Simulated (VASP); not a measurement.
Runs of VASP 6.6.1 on KTaO3. The structure is that of space group Pm-3m (No. 221), or close to it. The cells are those of the table. 

```csv
task,cell,cutoff (eV),gap on the mesh (eV),pressure (GPa)
electric field gradients,"a = 3.989 Å, angles 91.7°, 5 atoms",520,2.01,-4.3
electric field gradients,"a = 3.988, b = 3.988, c = 4.028 Å, 5 atoms",520,2.10,-6.3
electric field gradients,"a = 3.988, b = 3.988, c = 4.068 Å, 5 atoms",520,2.07,-8.0
single point,"a = 3.989 Å, angles 88.8°, 5 atoms",600,(b),-4.6
electric field gradients,"a = 3.988, b = 3.988, c = 3.869 Å, 5 atoms",520,2.16,(c)
single point,"a = 3.988 Å, angles 90.6°, 5 atoms",600,2.10,-4.6
electric field gradients,"a = 3.869, b = 3.869, c = 3.988 Å, 5 atoms",520,(a),9.9
```

Alike in all rows: level LDA; potentials or basis VASP PAW LDA potentials, release 64 (K_sv, Ta_pv, O); no spin polarisation; k mesh 5 × 5 × 5; smearing fermi-dirac 0.01 eV.

Problem. Estimate the missing entries.

Solution. (a) 2.23; (b) 2.09; (c) 2.4.

Caveats: spin-orbit coupling is left out, which moves the levels of the heavy elements; the cell stands under tension (at least some runs); the stress differs along the axes, from -12 to -6 GPa (at least some runs); the stress differs along the axes, from -2 to 11 GPa (at least some runs); the stress differs along the axes, from 1 to 15 GPa (at least some runs).

A k mesh can miss the band edges, and the runs leave out spin-orbit coupling on Ta.

Run times: 7 timed runs behind this (inputs of 5 atoms) took 16 to 44 s of wall time each (median 30 s), on one MPI rank of various AMD EPYC and Intel Xeon processors. Launch command: `mpirun -np 1 vasp_std > vasp.out`. The hosts were shared, so the times are rough.
